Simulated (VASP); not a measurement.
# BaS (Fm-3m) in VASP: G0W0 quasiparticle levels with PBE

Aim: the G0W0 quasiparticle levels of BaS with PBE.

Everything below comes from runs of VASP 6.6.1. Logs are shortened: lines on timing, memory, paths and dates and some standing lists are left out, and cuts for length are marked.

## (1) The cell of the first run

It takes space group Fm-3m (No. 225, cubic). Conventional cell: a = 6.424 Å, b = 6.424 Å, c = 6.424 Å, α = 90.00°, β = 90.00°, γ = 90.00°. Ba (site symmetry m-3m) has 6 S at 3.21 Å within 4.2 Å. S (site symmetry m-3m) has 6 Ba at 3.21 Å within 4.2 Å.

## (2) G0W0 quasiparticle levels, PBE

Contents of POSCAR:

```
BaS
1.0
    0.0000000000      3.2119099264      3.2119099264
    3.2119099264      0.0000000000      3.2119099264
    3.2119099264      3.2119099264      0.0000000000
Ba S
1 1
Direct
    0.0000000000      0.0000000000      0.0000000000
    0.5000000000      0.5000000000      0.5000000000
```

Contents of INCAR.step1:

```
  PREC = Accurate
  ENCUT = 500
  EDIFF = 1E-8
  ISMEAR = 0
  SIGMA = 0.01
  LREAL = F
  LASPH = T
  NELM = 80
  ALGO = Normal
  LWAVE = T
  LCHARG = F
  GGA = PE
```

Contents of INCAR.step2:

```
  PREC = Accurate
  ENCUT = 500
  EDIFF = 1E-8
  ISMEAR = 0
  SIGMA = 0.01
  LREAL = F
  LASPH = T
  NELM = 1
  ALGO = Exact
  LWAVE = T
  LCHARG = F
  GGA = PE
  NBANDS = 284
  LOPTICS = T
  ISTART = 1
```

Contents of INCAR.step3:

```
  PREC = Accurate
  ENCUT = 500
  EDIFF = 1E-8
  ISMEAR = 0
  SIGMA = 0.01
  LREAL = F
  LASPH = T
  ALGO = EVGW0
  LWAVE = F
  LCHARG = F
  GGA = PE
  NELMGW = 1
  NBANDS = 284
  ENCUTGW = 150.0
  NOMEGA = 48
  PRECFOCK = Fast
  ISTART = 1
  NBANDSGW = 16
```

Contents of KPOINTS:

```
regular mesh
0
Gamma
  4 4 4
```

Potentials or basis: VASP PAW PBE potentials, release 64 (Ba_sv_GW, S_GW).

Run with:

```bash
cat potpaw_PBE.64/Ba_sv_GW/POTCAR potpaw_PBE.64/S_GW/POTCAR > POTCAR
cp INCAR.step1 INCAR
mpirun -np 1 vasp_std > vasp.out
cp INCAR.step2 INCAR
mpirun -np 1 vasp_std > vasp.out
cp INCAR.step3 INCAR
mpirun -np 1 vasp_std > vasp.out
```

OUTCAR:

```text
PREC = Accurate
   ENCUT = 500
   EDIFF = 1E-8
   ISMEAR = 0
   LREAL = F
   LASPH = T
   GGA = PE
   NELMGW = 1
   ENCUTGW = 150.0
   PRECFOCK = Fast
   ISTART = 1

 ion  position               nearest neighbor table
   1  0.000  0.000  0.000-
   2  0.500  0.500  0.500-

  LATTYP: Found a face centered cubic cell.
 ALAT       =     6.4238198528

  Lattice vectors:

 A1 = (   0.0000000000,   3.2119099264,   3.2119099264)
 A2 = (   3.2119099264,   0.0000000000,   3.2119099264)
 A3 = (   3.2119099264,   3.2119099264,   0.0000000000)

Analysis of symmetry for initial positions (statically):
=====================================================================
 Subroutine PRICEL returns:
 Original cell was already a primitive cell.

 Routine SETGRP: Setting up the symmetry group for a
 face centered cubic supercell.

 Subroutine GETGRP returns: Found 48 space group operations
 (whereof 48 operations were pure point group operations)
 out of a pool of 48 trial point group operations.

The static configuration has the point symmetry O_h .

Analysis of symmetry for dynamics (positions and initial velocities):
=====================================================================
 Subroutine PRICEL returns:
 Original cell was already a primitive cell.

 Routine SETGRP: Setting up the symmetry group for a
 face centered cubic supercell.

 Subroutine GETGRP returns: Found 48 space group operations
 (whereof 48 operations were pure point group operations)
 out of a pool of 48 trial point group operations.

The dynamic configuration has the point symmetry O_h .

 Subroutine INISYM returns: Found 48 space group operations
 (whereof 48 operations are pure point group operations),
 and found     1 'primitive' translations

----------------------------------------------------------------------------------------

                                     Primitive cell

  volume of cell :      66.2705

  direct lattice vectors                    reciprocal lattice vectors
     0.000000000  3.211909926  3.211909926    -0.155670617  0.155670617  0.155670617
     3.211909926  0.000000000  3.211909926     0.155670617 -0.155670617  0.155670617
     3.211909926  3.211909926  0.000000000     0.155670617  0.155670617 -0.155670617

  length of vectors
     4.542326579  4.542326579  4.542326579     0.269629418  0.269629418  0.269629418

  position of ions in fractional coordinates (direct lattice)
     0.000000000  0.000000000  0.000000000
     0.500000000  0.500000000  0.500000000

  ion indices of the primitive-cell ions
   primitive index   ion index
                 1           1
                 2           2

----------------------------------------------------------------------------------------

 KPOINTS: regular mesh

Automatic generation of k-mesh.
 Grid dimensions read from file:
 generate k-points for:    4    4    4

 Generating k-lattice:

  Cartesian coordinates                     Fractional coordinates (reciprocal lattice)
    -0.038917654  0.038917654  0.038917654     0.250000000  0.000000000  0.000000000
     0.038917654 -0.038917654  0.038917654     0.000000000  0.250000000  0.000000000
     0.038917654  0.038917654 -0.038917654     0.000000000  0.000000000  0.250000000

  Length of vectors
     0.067407354  0.067407354  0.067407354

  Shift w.r.t. Gamma in fractional coordinates (k-lattice)
     0.000000000  0.000000000  0.000000000

 Subroutine IBZKPT returns following result:
 ===========================================

 Found      8 irreducible k-points:

 Following reciprocal coordinates:
            Coordinates               Weight
  0.000000  0.000000  0.000000      1.000000
  0.250000  0.000000  0.000000      8.000000
  0.500000  0.000000  0.000000      4.000000
  0.250000  0.250000  0.000000      6.000000
  0.500000  0.250000  0.000000     24.000000
 -0.250000  0.250000  0.000000     12.000000
  0.500000  0.500000  0.000000      3.000000
 -0.250000  0.500000  0.250000      6.000000
   k-points           NKPTS =      8   k-points in BZ     NKDIM =     64   number of bands    NBANDS=    284
   number of dos      NEDOS =    301   number of ions     NIONS =      2
   total plane-waves  NPLWV =  46656
   dimension x,y,z NGX =    36 NGY =   36 NGZ =   36
   dimension x,y,z NGXF=    72 NGYF=   72 NGZF=   72
   ions per type =               1   1
   NGX,Y,Z   is equivalent  to a cutoff of  13.18, 13.18, 13.18 a.u.
   NGXF,Y,Z  is equivalent  to a cutoff of  26.35, 26.35, 26.35 a.u.
 SYSTEM =  unknown system
   PREC   = accura    normal or accurate (medium, high low for compatibility)
   ISTART =      1    job   : 0-new  1-cont  2-samecut
   ICHARG =      0    charge: 1-file 2-atom 10-const
   ISPIN  =      1    spin polarized calculation?
   LNONCOLLINEAR =      F non collinear calculations
   LSORBIT =      F    spin-orbit coupling
   LASPH  =      T    aspherical Exc in radial PAW
   ENCUT  =  500.0 eV  36.75 Ry    6.06 a.u.   8.28  8.28  8.28*2*pi/ulx,y,z
   NELM   =     60;   NELMIN=  2; NELMDL=  0     # of ELM steps
   EDIFF  = 0.1E-07   stopping-criterion for ELM
   LREAL  =      F    real-space projection
   EDIFFG = 0.1E-06   stopping-criterion for IOM
   NSW    =      0    number of steps for IOM
   IBRION =     -1    ionic relax: 0-MD 1-quasi-New 2-CG
   NFREE  =      0    steps in history (QN), initial steepest desc. (CG)
   ISIF   =      0    stress and relaxation
   ISYM   =      3    0-nonsym 1-usesym 2-fastsym
   POTIM  = 0.5000    time-step for ionic-motion
   TEBEG  =    0.0;   TEEND  =   0.0 temperature during run
   PSTRESS=    0.0 pullay stress
   NELECT =      16.0000    total number of electrons
   NUPDOWN=      -1.0000    fix difference up-down
   EMIN   =  10.00;   EMAX   =-10.00  energy-range for DOS
   EFERMI =   0.00;   METHOD = LEGACY
   ISMEAR =     0;   SIGMA  =   0.01  broadening in eV -4-tet -1-fermi 0-gaus
   EFERMI_NEDOS =   21; number of points for ismear=-14 and -15
   IALGO  =     38    algorithm
   IMIX   =      4    mixing-type and parameters
     AMIX     =   0.40;   BMIX     =  1.00
     AMIX_MAG =   1.60;   BMIX_MAG =  1.00
  volume/ion in A,a.u.               =      33.14       223.61
  Fermi-wavevector in a.u.,A,eV,Ry     =   1.019393  1.926373 14.138647  1.039161
  Thomas-Fermi vector in A             =   2.152904
   LORBIT       =      0    0 simple, 1 ext, 2 COOP (PROOUT), +10 PAW based schemes
   GGA     = PE    functional components
   LHFCALC =     T    Hartree Fock is set to
   PRECFOCK=fast      Normal, Fast or Accurate (Low or Medium for compatibility)
   ENCUT4O =  -1.0   cutoff for four orbital integrals eV
   NKREDX  =     1    reduce k-point grid by
   NKREDY  =     1    reduce k-point grid by
   NKREDZ  =     1    reduce k-point grid by
   AEXX    =    1.0000 exact exchange contribution
   HFSCREEN=    0.0000 screening length (either q_TF or 0.3 A-1)
   HFSCREENC=   0.0000 screening length for correlation (either q_TF or 0.3 A-1)
   ENCUTFOCK=  -1.0 apply spherical cutoff to Coloumb kernel
   IVDW    =     0    specifies the selected vdW correction
   LEPSILON=     F    determine dielectric tensor
   LRPA    =     F    only Hartree local field effects (RPA)
   LRPAFORCE           =     F    calculate RPA forces
   ENCUTGW             = 150.0    cutoff for response function in eV
   ENCUTGWSOFT         = 120.0    soft cutoff for Coulomb kernel in GW response function in eV
   ENCUTLF             =  -1.0    cutoff for local field effects
   NELMGW              =     1    number of iterations in solving QP/BSE equation
   NELMHF              =     1    number of iterations in the inner HF iteration
   NKREDLFX            =     1    NKREDLFY  =   1   NKREDLFZ  =   1
 non-spin polarized calculation
 Gauss-broadening in eV      SIGMA  =   0.01
  energy-cutoff  :      500.00
  volume of cell :       66.27
 maximum number of plane-waves:      1700
 NGX is ok and might be reduce to    36
  NGX = 18; NGY = 18; NGZ = 18
   NGX = 17   NGY = 17   NGZ = 17
 maximum number of plane-waves:       290

 QP shifts <psi_nk| G(iteration)W_0 |psi_nk>: iteration 1
 for sc-GW calculations column KS-energies equals QP-energies in previous step
 and V_xc(KS)=  KS-energies - (<T + V_ion + V_H > + <T+V_H+V_ion>^1  + <V_x>^1)

 k-point   1 :       0.0000    0.0000    0.0000
  band No.  KS-energies  QP-energies   sigma(KS)   V_xc(KS)     V^pw_x(r,r')   Z            occupation Imag(sigma)

      1     -23.0974     -23.9565     -16.5414     -15.1534     -24.3933       0.6190       2.0000       1.1929
      2      -8.1593      -9.7622     -16.0380     -13.9336     -19.0188       0.7616       2.0000       0.2570
      3      -8.1593      -9.7622     -16.0380     -13.9336     -19.0188       0.7616       2.0000       0.2570
      4      -8.1593      -9.7622     -16.0380     -13.9336     -19.0188       0.7616       2.0000       0.2570
      5      -7.3579      -8.2320     -14.6239     -13.3348     -21.0094       0.6780       2.0000       1.1655
      6       2.9100       1.9205     -13.9240     -12.5995     -15.6315       0.7471       2.0000       0.1207
[... 8 lines left out ...]
     15      10.3554      11.7881      -6.8718      -8.7146      -1.7906       0.7774       0.0000      -0.2708
     16      12.8210      17.2232      -8.8334     -14.8083      -2.1958       0.7368       0.0000      -0.2347

 k-point   2 :       0.2500    0.0000    0.0000
  band No.  KS-energies  QP-energies   sigma(KS)   V_xc(KS)     V^pw_x(r,r')   Z            occupation Imag(sigma)

      1     -23.0769     -23.9315     -16.5511     -15.1758     -24.4022       0.6214       2.0000       1.1841
      2      -8.8483     -10.1631     -15.1799     -13.2999     -19.4843       0.6994       2.0000       0.5478
      3      -8.1777      -9.7799     -16.0144     -13.9096     -18.9871       0.7612       2.0000       0.2514
      4      -8.1777      -9.7799     -16.0144     -13.9096     -18.9871       0.7612       2.0000       0.2514
      5      -6.6253      -7.6617     -15.4662     -14.0171     -20.5458       0.7152       2.0000       0.8321
      6       1.8320       0.7721     -12.6643     -11.2328     -14.5101       0.7404       2.0000       0.1445
[... 8 lines left out ...]
     15      11.6340      14.2045      -8.0785     -11.4630      -2.3673       0.7595       0.0000      -0.2690
     16      12.3665      15.9088      -8.8424     -13.6034      -2.6324       0.7440       0.0000      -0.2445

 k-point   3 :       0.5000    0.0000    0.0000
  band No.  KS-energies  QP-energies   sigma(KS)   V_xc(KS)     V^pw_x(r,r')   Z            occupation Imag(sigma)

      1     -23.0563     -23.9076     -16.5604     -15.1985     -24.4112       0.6251       2.0000       1.1750
      2      -9.2403     -10.4836     -14.9068     -13.0700     -19.5014       0.6769       2.0000       0.5907
      3      -8.1957      -9.7964     -15.9919     -13.8865     -18.9562       0.7602       2.0000       0.2457
      4      -8.1957      -9.7964     -15.9919     -13.8865     -18.9562       0.7602       2.0000       0.2457
      5      -6.1846      -7.2114     -15.7346     -14.3102     -20.5366       0.7209       2.0000       0.7534
      6       1.0868      -0.0360     -12.1526     -10.6215     -14.2724       0.7334       2.0000       0.1830
[... 74 lines left out ...]
      1     -23.0441     -23.9048     -16.5757     -15.2118     -24.4174       0.6311       2.0000       1.1822
      2      -8.6159     -10.2523     -15.5711     -13.4001     -18.7580       0.7538       2.0000       0.3371
      3      -8.3398      -9.9474     -15.8641     -13.7339     -18.9229       0.7547       2.0000       0.2857
      4      -8.3398      -9.9474     -15.8641     -13.7339     -18.9229       0.7547       2.0000       0.2857
      5      -7.2674      -8.1262     -14.7341     -13.4738     -21.1076       0.6815       2.0000       1.1533
      6       2.4401       1.3595     -13.5772     -12.1269     -15.4429       0.7451       2.0000       0.1298
[... 8 lines left out ...]
     15      10.7680      12.0016      -8.1460      -9.7616      -3.1108       0.7636       0.0000      -0.2886
     16      11.9607      15.4121      -8.4350     -13.0575      -2.2503       0.7466       0.0000      -0.2397

 k-point   8 :      -0.2500    0.5000    0.2500
  band No.  KS-energies  QP-energies   sigma(KS)   V_xc(KS)     V^pw_x(r,r')   Z            occupation Imag(sigma)

      1     -23.0437     -23.9044     -16.5735     -15.2124     -24.4174       0.6324       2.0000       1.1791
      2      -8.6611     -10.0173     -15.3704     -13.4545     -19.4330       0.7079       2.0000       0.4945
      3      -8.4804     -10.0976     -15.7090     -13.5590     -18.8310       0.7522       2.0000       0.3115
      4      -8.4804     -10.0976     -15.7090     -13.5590     -18.8310       0.7522       2.0000       0.3115
      5      -6.7611      -7.7577     -15.3656     -13.9530     -20.6572       0.7055       2.0000       0.8787
      6       1.8757       0.8164     -13.1344     -11.6947     -15.1079       0.7357       2.0000       0.1509
[... 8 lines left out ...]
     15      11.8485      14.7509      -8.3892     -12.2464      -2.4655       0.7525       0.0000      -0.2646
     16      12.1489      13.8129     -10.0148     -12.2520      -4.6345       0.7438       0.0000      -0.2820
```

Wall time 21 min (1 thread of Intel Xeon 8259CL, shared host); peak memory 0.88 GiB.

What came out:

- Quasiparticle gap: 3.51 eV
- Least direct quasiparticle gap: 3.66 eV
- Band gap of the starting levels on the mesh: 2.23 eV
- Least direct gap of the starting levels on the mesh: 2.34 eV

Caveat: the k points lie up to 0.42 Å⁻¹ apart; bands, screening cutoff and mesh are small and nothing is extrapolated, so the quasiparticle values aren't converged; spin-orbit coupling is left out, which moves the levels of the heavy elements.
